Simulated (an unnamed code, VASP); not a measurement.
One calculation of TeRu, two programs

```xyz
2
Lattice="3.7951 0.0000 0.0000 -1.8975 3.2866 0.0000 0.0000 0.0000 3.7038" Properties=species:S:1:pos:R:3 pbc="T T T"
Ru    0.0000    0.0000    0.0000
Te    1.8975    1.0955    1.8519
```

Alike in both runs: task single point; functional PBEsol; k mesh 6 × 6 × 5; occupations gaussian, width 0.05 eV; non-collinear spin; Hubbard terms Ru d U = 4.0 eV.

|  | VASP | unnamed code |
| --- | --- | --- |
| version | VASP 6.6.1 | unnamed code |
| potentials or method | VASP PAW PBE potentials, release 64 (Ru_pv, Te) | unnamed-code PAW |
| plane-wave cutoff (eV) | 500 | 420 |
| valence electrons in the cell | 20 | 32 |

The unnamed code gave:

```
gap on the k mesh at the Fermi level (eV)                     : none
pressure (GPa)                                                : -2.2
traceless stress, the component that is largest in VASP (GPa) : -1.64
rms of the force components (eV/Å)                            : 0.111
net moment per atom (μB)                                      : 1.03
size of the moment on the site where the two differ most (μB) : 1.73
```

Estimate VASP's values.

gap on the k mesh at the Fermi level (eV): none; pressure (GPa): -14.0; traceless stress, the component that is largest in VASP (GPa): -3.20; rms of the force components (eV/Å): 0.105; net moment per atom (μB): 0.01; size of the moment on the site where the two differ most (μB): 0.02.

The net moments are unlike, so the other rows may belong to different states. VASP's potentials were made for PBE, not for PBEsol. Site moments also hang on the region over which each program counts them. The programs project onto different local orbitals, so the same U acts differently, and such runs can settle in different states. Atom by atom the forces differ by 0.216 eV/Å (rms over components). A gap of «none» marks a metal or a gap that the smearing closes. VASP's potentials hold 20 valence electrons a cell and the unnamed code's 32, so a difference there can come from the potentials and not from the codes.

Spin-orbit coupling is off throughout. Noted on the unnamed code's run: the magnetic or orbital state may not be the lowest.

Cost of the runs:

|  | VASP | unnamed code |
| --- | --- | --- |
| wall time | not given | 113 s |
| run on | 4 cores (one MPI rank each) | 2 threads |
| processor | Intel Xeon Platinum 8259CL (Skylake/Cascade Lake) | Intel Xeon Platinum 8259CL (Skylake/Cascade Lake) |
| launch command | `mpirun -np 4 vasp_ncl > vasp.out` | `dft run input.yaml --threads 2 --pin off --max-ram 5632MiB --backend cpu --events-out ev --progress --plain --runs-dir out` |

Each run was timed once on a host shared with other jobs, which can slow it. A run may also have computed things that aren't shown. The unnamed code was a development build.
